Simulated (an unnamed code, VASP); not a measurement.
## One calculation of MgO2, two programs

```xyz
3
Lattice="1.5838 0.9144 3.4574 -1.5838 0.9144 3.4574 0.0000 -1.8288 3.4574" Properties=species:S:1:pos:R:3 pbc="T T T"
Mg    0.0000    0.0000    0.0000
O     0.0000    0.0000    4.4511
O     0.0000    0.0000    5.9210
```

Alike in both runs: task single point; functional PBEsol; k mesh 12 × 12 × 12; occupations gaussian, width 0.05 eV; no spin polarisation.

|  | VASP | unnamed code |
| --- | --- | --- |
| version | VASP 6.6.1 | unnamed code |
| potentials or method | VASP PAW PBE potentials, release 64 (Mg_sv, O) | scalar-relativistic, plane waves, PAW |
| plane-wave cutoff (eV) | 840 | 420 |
| valence electrons in the cell | 22 | 22 |

```tsv
	VASP	unnamed code	unnamed code less VASP
gap on the k mesh at the Fermi level (eV)	2.45	2.48	+0.027
least direct gap on the mesh (eV)	2.45	2.48	+0.027
pressure (GPa)	0.4	0.0	-0.42
traceless stress, the component that is largest in VASP (GPa)	0.82	0.00	-0.822
rms of the force components (eV/Å)	0.064	0.000	-0.0636
```

VASP's potentials were made for PBE, not for PBEsol. Atom by atom the forces differ by 0.064 eV/Å (rms over components).

Time and hardware:

|  | VASP | unnamed code |
| --- | --- | --- |
| wall time | not given | 3.8 s |
| run on | 1 core | 1 thread |
| processor | Intel Xeon Platinum 8375C (Ice Lake) | Intel Xeon Platinum 8488C (Sapphire Rapids) |
| launch command | `mpirun -np 1 vasp_std > vasp.out` | `dft run input.yaml --threads 1 --pin off --max-ram 2560MiB --backend cpu --events-out ev --progress --plain --runs-dir out` |

Each run was timed once on a host shared with other jobs, which can slow it. A run may also have computed things that aren't shown. The unnamed code was a development build.
